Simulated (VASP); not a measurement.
GaP, 4 atoms in the cell. The cell holds a slab with vacuum, 4 atoms: a = 3.881 Å, b = 3.881 Å, c = 18.294 Å, α = 90.00°, β = 90.00°, γ = 120.00°.  This cell differs from its parent crystal: layers slid over each other.

```yaml
Program: VASP 6.6.1
Task: single point
Functional: PBE
Dispersion: D3(BJ)
Potentials_or_basis: VASP PAW PBE potentials, release 64 (Ga_d, P)
Cutoff: 400 eV
k_mesh: 9 × 9 × 1
Occupations: gaussian, width 0.05 eV
Spin: no spin polarisation
Dipole_correction: yes
Further_INCAR_settings: ALGO = Normal; EDIFF = 1e-06; NBANDS = 26; NELMDL = -8
```

Potentials or basis: VASP PAW PBE potentials, release 64 (Ga_d, P).

The run is started by

```bash
$ cat potpaw_PBE.64/Ga_d/POTCAR potpaw_PBE.64/P/POTCAR > POTCAR
$ mpirun -np 1 vasp_std > vasp.out
```

Hardware: 1 thread of Intel Xeon 8481C (shared host).

Question: Estimate the wall time of this run.

Answer: Wall time 3.1 min on 1 thread of Intel Xeon 8481C (shared host), peak memory 0.34 GiB. Counts: scf iterations 25, k points 25.
